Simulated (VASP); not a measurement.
# CdPtC2N2 (C2/m) in VASP: notebook

The runs below take CdPtC2N2 through single point, with PBE.

Everything below comes from runs of VASP 6.6.1. Logs are shortened: lines on timing, memory, paths and dates and some standing lists are left out, and cuts for length are marked.

## Step 1: The cell of the first run

The structure is monoclinic, space group C2/m (No. 12). The conventional cell has a = 11.343 Å, b = 4.501 Å, c = 4.568 Å, α = 90.00°, β = 113.46°, γ = 90.00°. Cd (site symmetry 2/m) has 2 C at 2.11 Å within 2.8 Å. Within 2.6 Å of Pt (site symmetry 2/m) lie 2 N at 1.92 Å. Within 1.6 Å of C (site symmetry m) lie 1 N at 1.17 Å. Within 1.6 Å of N (site symmetry m) lie 1 C at 1.17 Å.

## Step 2: Single point, PBE

Contents of INCAR:

```
ALGO     = Normal         # electronic algorithm
EDIFF    = 1E-6           # SCF threshold, eV
ENCUT    = 520            # plane-wave cutoff, eV
GGA      = PE             # functional
ISIF     = 2              # what is computed and relaxed
ISMEAR   = 0              # smearing method
LASPH    = True           # aspherical terms in the spheres
LCHARG   = False          # write CHGCAR
LREAL    = False          # projectors in reciprocal space
LWAVE    = False          # write WAVECAR
NBANDS   = 29             # bands
NELM     = 100            # most SCF steps
PREC     = Accurate       # precision mode
SIGMA    = 0.02           # smearing width, eV
```

Contents of KPOINTS:

```
k-points
0
Gamma
  8 8 8
```

Contents of POSCAR:

```
CdPtC2N2
1.0
    5.6712499336     -2.2505576070     -0.0279759990
    5.6712499336      2.2505576070     -0.0279759990
   -1.7979892205      0.0000000000      4.1992439323
Cd Pt C N
1 1 2 2
Direct
    0.0000000000      0.0000000000      0.0000000000
    0.5000000000      0.5000000000      0.5000000000
    0.2030920508      0.2030920508      0.2028168174
    0.7969079492      0.7969079492      0.7971831826
    0.3150784626      0.3150784626      0.3152279651
    0.6849215374      0.6849215374      0.6847720349
```

Potentials or basis: VASP PAW PBE potentials, release 64 (Cd, Pt, C, N).

Started as:

```
$ cat potpaw_PBE.64/Cd/POTCAR potpaw_PBE.64/Pt/POTCAR potpaw_PBE.64/C/POTCAR potpaw_PBE.64/N/POTCAR > POTCAR
$ mpirun -np 1 vasp_std > vasp.out
```

OUTCAR:

```text
EDIFF = 1E-6
   ENCUT = 520
   GGA = PE
   ISIF = 2
   ISMEAR = 0
   LASPH = True
   LREAL = False
   NELM = 100
   PREC = Accurate

 ion  position               nearest neighbor table
   1  0.000  0.000  0.000-   3 2.11   4 2.11   2 3.21   2 3.21   2 3.21   2 3.21
   2  0.500  0.500  0.500-   5 1.92   6 1.92   1 3.21   1 3.21   1 3.21   1 3.21
   3  0.203  0.203  0.203-   5 1.17   1 2.11
   4  0.797  0.797  0.797-   6 1.17   1 2.11
   5  0.315  0.315  0.315-   3 1.17   2 1.92
   6  0.685  0.685  0.685-   4 1.17   2 1.92

  LATTYP: Found a base centered monoclinic cell.
 ALAT       =    11.3426378706
 B/A-ratio  =     0.3968314307
 C/A-ratio  =     0.4027261699
 COS(beta)  =    -0.3981372314

  Lattice vectors:

 A1 = (   5.6712499336,  -2.2505576070,  -0.0279759990)
 A2 = (   5.6712499336,   2.2505576070,  -0.0279759990)
 A3 = (  -1.7979892205,   0.0000000000,   4.1992439323)

Analysis of symmetry for initial positions (statically):
=====================================================================
 Subroutine PRICEL returns:
 Original cell was already a primitive cell.

 Routine SETGRP: Setting up the symmetry group for a
 base centered monoclinic supercell.

 Subroutine GETGRP returns: Found  4 space group operations
 (whereof  4 operations were pure point group operations)
 out of a pool of  4 trial point group operations.

The static configuration has the point symmetry C_2h.

Analysis of symmetry for dynamics (positions and initial velocities):
=====================================================================
 Subroutine PRICEL returns:
 Original cell was already a primitive cell.

 Routine SETGRP: Setting up the symmetry group for a
 base centered monoclinic supercell.

 Subroutine GETGRP returns: Found  4 space group operations
 (whereof  4 operations were pure point group operations)
 out of a pool of  4 trial point group operations.

The dynamic configuration has the point symmetry C_2h.

 Subroutine INISYM returns: Found  4 space group operations
 (whereof  4 operations are pure point group operations),
 and found     1 'primitive' translations

----------------------------------------------------------------------------------------

                                     Primitive cell

[... 97 lines left out ...]
   NELM   =    100;   NELMIN=  2; NELMDL= -5     # of ELM steps
   EDIFF  = 0.1E-05   stopping-criterion for ELM
   LREAL  =      F    real-space projection
   EDIFFG = 0.1E-04   stopping-criterion for IOM
   NSW    =      0    number of steps for IOM
   IBRION =     -1    ionic relax: 0-MD 1-quasi-New 2-CG
   NFREE  =      0    steps in history (QN), initial steepest desc. (CG)
   ISIF   =      2    stress and relaxation
   ISYM   =      2    0-nonsym 1-usesym 2-fastsym
   POTIM  = 0.5000    time-step for ionic-motion
   TEBEG  =    0.0;   TEEND  =   0.0 temperature during run
   PSTRESS=    0.0 pullay stress
   NELECT =      40.0000    total number of electrons
   NUPDOWN=      -1.0000    fix difference up-down
   EMIN   =  10.00;   EMAX   =-10.00  energy-range for DOS
   EFERMI =   0.00;   METHOD = LEGACY
   ISMEAR =     0;   SIGMA  =   0.02  broadening in eV -4-tet -1-fermi 0-gaus
   EFERMI_NEDOS =   21; number of points for ismear=-14 and -15
   IALGO  =     38    algorithm
   IMIX   =      4    mixing-type and parameters
     AMIX     =   0.40;   BMIX     =  1.00
     AMIX_MAG =   1.60;   BMIX_MAG =  1.00
  volume/ion in A,a.u.               =      17.83       120.31
  Fermi-wavevector in a.u.,A,eV,Ry     =   1.179445  2.228827 18.926925  1.391090
  Thomas-Fermi vector in A             =   2.315755
   LORBIT       =      0    0 simple, 1 ext, 2 COOP (PROOUT), +10 PAW based schemes
   GGA     = PE    functional components
   LHFCALC =     F    Hartree Fock is set to
   AEXX    =    0.0000 exact exchange contribution
   IVDW    =     0    specifies the selected vdW correction
   LEPSILON=     F    determine dielectric tensor
   LRPA    =     F    only Hartree local field effects (RPA)
 non-spin polarized calculation
 Gauss-broadening in eV      SIGMA  =   0.02
  energy-cutoff  :      520.00
  volume of cell :      106.97
 maximum number of plane-waves:      2908
 NGX is ok and might be reduce to    48

 number of electron      39.9999998 magnetization

 Free energy of the ion-electron system (eV)
  ---------------------------------------------------
  ext. energy  EPLUGINS =         0.00000000
  ---------------------------------------------------
  free energy    TOTEN  =       -39.36143738 eV

  energy without entropy =      -39.36143738  energy(sigma->0) =      -39.36143738

 E-fermi :   0.8352     XC(G=0):  -9.0744

 val. band max:        0.7106232482   @ k =   0.5000   0.5000  -0.0000
 cond. band min:       1.5125221420   @ k =   0.5000  -0.0000   0.5000
 fundamental gap:      0.8018988938
 Fermi energy:         0.8352352958

 k-point     1 :       0.0000    0.0000    0.0000
  band No.  band energies     occupation
      1     -17.1146      2.00000
      2     -16.6087      2.00000
      3      -8.6239      2.00000
      4      -7.7041      2.00000
      5      -6.9975      2.00000
      6      -6.9967      2.00000
[... 757 lines left out ...]
     28       9.0723      0.00000
     29       9.9767      0.00000

 [... further k-points ...]

------------------------ aborting loop because EDIFF is reached ----------------------------------------

  FORCE on cell =-STRESS in cart. coord.  units (eV):
  Direction    XX          YY          ZZ          XY          YZ          ZX
  --------------------------------------------------------------------------------------
  -------------------------------------------------------------------------------------
  Total        1.0043568     -0.0101265      0.1410426      0.0000000      0.0000000      0.4400280
  in kB       15.0434298     -0.1516771      2.1125599      0.0000000      0.0000000      6.5908152
  external PRESSURE =       5.6681042 kB  Pullay stress =       0.0000000 kB

 VOLUME and BASIS-vectors are now :
 -----------------------------------------------------------------------------
  energy-cutoff  :      520.00
  volume of cell :      106.97
      direct lattice vectors                 reciprocal lattice vectors
     5.671249934 -2.250557607 -0.027975999     0.088350595 -0.222167164  0.037829052
     5.671249934  2.250557607 -0.027975999     0.088350595  0.222167164  0.037829052
    -1.797989221  0.000000000  4.199243932     0.001177210  0.000000000  0.238642153

 POSITION                                       TOTAL-FORCE (eV/Angst)
 -----------------------------------------------------------------------------------
      0.00000      0.00000      0.00000         0.000000      0.000000      0.000000
      4.77226      0.00000      2.07165         0.000000     -0.000000      0.000000
      1.93891      0.00000      0.84031        -0.255294      0.000000     -0.107880
      7.60560      0.00000      3.30298         0.255294      0.000000      0.107880
      3.00700      0.00000      1.30609         0.342038      0.000000      0.145161
      6.53751      0.00000      2.83720        -0.342038      0.000000     -0.145161
 -----------------------------------------------------------------------------------
    total drift:                                0.000000     -0.000000     -0.000000

  FREE ENERGIE OF THE ION-ELECTRON SYSTEM (eV)
  ---------------------------------------------------
  free  energy   TOTEN  =       -39.3614373788 eV

  energy  without entropy=      -39.3614373788  energy(sigma->0) =      -39.36143738
```

stdout:

```text
POSCAR found type information on POSCAR CdPtC N
 POSCAR found :  4 types and       6 ions
 scaLAPACK will be used
 LDA part: xc-table for (Slater+PW92), standard interpolation
 POSCAR, INCAR and KPOINTS ok, starting setup
 FFT: planning ... GRIDC
 FFT: planning ... GRID_SOFT
 FFT: planning ... GRID
 WAVECAR not read
 entering main loop
```

Run time: 7.6 min. Hardware: 1 thread of Intel Xeon Platinum 8259CL at 2.50GHz (Skylake/Cascade Lake), shared host; peak memory 0.62 GiB.

Results:

```
Free energy            : -39.3614 eV
Pressure               : 0.6 GPa
Largest force          : 0.372 eV/Å
Band gap on the k mesh : 0.80 eV (least direct gap 0.84 eV)
```

Forces in eV/Å, atoms in the order of the input:
```
Cd   0.000  0.000  0.000
Pt   0.000  0.000  0.000
C   -0.255  0.000 -0.108
C    0.255  0.000  0.108
N    0.342  0.000  0.145
N   -0.342  0.000 -0.145
```

Caveat: spin-orbit coupling is left out, which moves the levels of the heavy elements.

## Step 3: Single point, PBE

This run uses another cell than the first one, of 17.87 Å³/atom.

Contents of INCAR:

```
SYSTEM = CdPtC2N2
ALGO     = Normal         ! electronic algorithm
EDIFF    = 1E-6           ! SCF threshold, eV
ENCUT    = 520            ! plane-wave cutoff, eV
GGA      = PE             ! functional
ISIF     = 2              ! what is computed and relaxed
ISMEAR   = 0              ! smearing method
LASPH    = .TRUE.         ! aspherical terms in the spheres
LCHARG   = .TRUE.         ! write CHGCAR
LELF     = .TRUE.         ! ELF
LREAL    = .FALSE.        ! projectors in reciprocal space
LVHAR    = .TRUE.       
LWAVE    = .FALSE.        ! write WAVECAR
NBANDS   = 29             ! bands
NELM     = 100            ! most SCF steps
PREC     = Accurate       ! precision mode
SIGMA    = 0.1            ! smearing width, eV
```

Contents of KPOINTS:

```
k-points
0
G
  4 4 4
  0 0 0
```

Contents of POSCAR:

```
CdPtC2N2
1.0
    5.6345118155     -2.2416894545     -0.0124159124
    5.6345118155      2.2416894545     -0.0124159124
   -1.7560573414      0.0000000000      4.2475092722
Cd Pt C N
1 1 2 2
Direct
    0.0000000000      0.0000000000      0.0000000000
    0.5000000000      0.5000000000      0.5000000000
    0.2031962755      0.2031962755      0.2018724135
    0.7968037245      0.7968037245      0.7981275865
    0.3151312930      0.3151312930      0.3159190374
    0.6848687070      0.6848687070      0.6840809626
```

Potentials or basis: VASP PAW PBE potentials, release 64 (Cd, Pt, C, N).

Started as:

```
$ cat potpaw_PBE.64/Cd/POTCAR potpaw_PBE.64/Pt/POTCAR potpaw_PBE.64/C/POTCAR potpaw_PBE.64/N/POTCAR > POTCAR
$ mpirun -np 1 vasp_std > vasp.out
```

OUTCAR:

```text
SYSTEM = CdPtC2N2
   EDIFF = 1E-6
   ENCUT = 520
   GGA = PE
   ISIF = 2
   ISMEAR = 0
   LASPH = .TRUE.
   LREAL = .FALSE.
   NELM = 100
   PREC = Accurate

 ion  position               nearest neighbor table
   1  0.000  0.000  0.000-   3 2.11   4 2.11   2 3.21   2 3.21   2 3.21   2 3.21
   2  0.500  0.500  0.500-   5 1.92   6 1.92   1 3.21   1 3.21   1 3.21   1 3.21
   3  0.203  0.203  0.202-   5 1.17   1 2.11
   4  0.797  0.797  0.798-   6 1.17   1 2.11
   5  0.315  0.315  0.316-   3 1.17   2 1.92
   6  0.685  0.685  0.684-   4 1.17   2 1.92

[... 974 lines left out ...]
  -------------------------------------------------------------------------------------
  Total        0.9747042      0.0205022      0.0862066      0.0000000      0.0000000      0.3749242
  in kB       14.5674381      0.3064159      1.2884009      0.0000000      0.0000000      5.6034277
  external PRESSURE =       5.3874183 kB  Pullay stress =       0.0000000 kB

 VOLUME and BASIS-vectors are now :
 -----------------------------------------------------------------------------
  energy-cutoff  :      520.00
  volume of cell :      107.20
      direct lattice vectors                 reciprocal lattice vectors
     5.634511815 -2.241689454 -0.012415912     0.088819749 -0.223046060  0.036720949
     5.634511815  2.241689454 -0.012415912     0.088819749  0.223046060  0.036720949
    -1.756057341  0.000000000  4.247509272     0.000519259  0.000000000  0.235646772

 POSITION                                       TOTAL-FORCE (eV/Angst)
 -----------------------------------------------------------------------------------
      0.00000      0.00000      0.00000        -0.000000      0.000000      0.000000
      4.75648      0.00000      2.11134        -0.000000     -0.000000      0.000000
      1.93532      0.00000      0.85241        -0.269590      0.000000     -0.105377
      7.57764      0.00000      3.37027         0.269590      0.000000      0.105377
      2.99645      0.00000      1.33404         0.346363      0.000000      0.136009
      6.51652      0.00000      2.88863        -0.346363      0.000000     -0.136009
 -----------------------------------------------------------------------------------
    total drift:                               -0.000000     -0.000000      0.000000

  FREE ENERGIE OF THE ION-ELECTRON SYSTEM (eV)
  ---------------------------------------------------
  free  energy   TOTEN  =       -39.3529849175 eV

  energy  without entropy=      -39.3529849173  energy(sigma->0) =      -39.35298492
```

OSZICAR:

```text
N       E                     dE             d eps       ncg     rms          rms(c)
DAV:   1     0.251114303351E+03    0.25111E+03   -0.20173E+04  1392   0.127E+03
DAV:   2    -0.252630324115E+02   -0.27638E+03   -0.26568E+03  1597   0.305E+02
DAV:   3    -0.440915996667E+02   -0.18829E+02   -0.18593E+02  1741   0.819E+01
DAV:   4    -0.443200497760E+02   -0.22845E+00   -0.22818E+00  1549   0.984E+00
DAV:   5    -0.443226210585E+02   -0.25713E-02   -0.25712E-02  1698   0.101E+00    0.214E+01
DAV:   6    -0.398815956221E+02    0.44410E+01   -0.15708E+01  1759   0.344E+01    0.112E+01
DAV:   7    -0.394311274639E+02    0.45047E+00   -0.56640E+00  1491   0.154E+01    0.766E+00
DAV:   8    -0.393625685768E+02    0.68559E-01   -0.31352E-01  1746   0.464E+00    0.286E+00
DAV:   9    -0.393536440706E+02    0.89245E-02   -0.42802E-02  1510   0.135E+00    0.783E-01
DAV:  10    -0.393526874403E+02    0.95663E-03   -0.70773E-03  1733   0.576E-01    0.250E-01
DAV:  11    -0.393529483504E+02   -0.26091E-03   -0.14242E-03  1639   0.245E-01    0.984E-02
DAV:  12    -0.393529708608E+02   -0.22510E-04   -0.28419E-04  1758   0.123E-01    0.285E-02
DAV:  13    -0.393529781286E+02   -0.72678E-05   -0.35547E-05  1705   0.529E-02    0.100E-02
DAV:  14    -0.393529846863E+02   -0.65577E-05   -0.10762E-05  1686   0.194E-02    0.580E-03
DAV:  15    -0.393529849175E+02   -0.23119E-06   -0.10462E-06  1119   0.671E-03
   1 F= -.39352985E+02 E0= -.39352985E+02  d E =-.181394E-09
```

It took 1.8 min on 1 thread of AMD EPYC 7R13 (Zen 3), shared host; peak memory 0.28 GiB.

What came out:

- Free energy: -39.3530 eV
- Pressure: 0.5 GPa
- Largest force: 0.372 eV/Å
- Band gap on the k mesh: 0.81 eV (least direct gap 0.84 eV)

Forces in eV/Å, atoms in the order of the input:
```
Cd   0.000  0.000  0.000
Pt   0.000  0.000  0.000
C   -0.270  0.000 -0.105
C    0.270  0.000  0.105
N    0.346  0.000  0.136
N   -0.346  0.000 -0.136
```

Caveat: spin-orbit coupling is left out, which moves the levels of the heavy elements.

(Continued in part 2 of 2.)
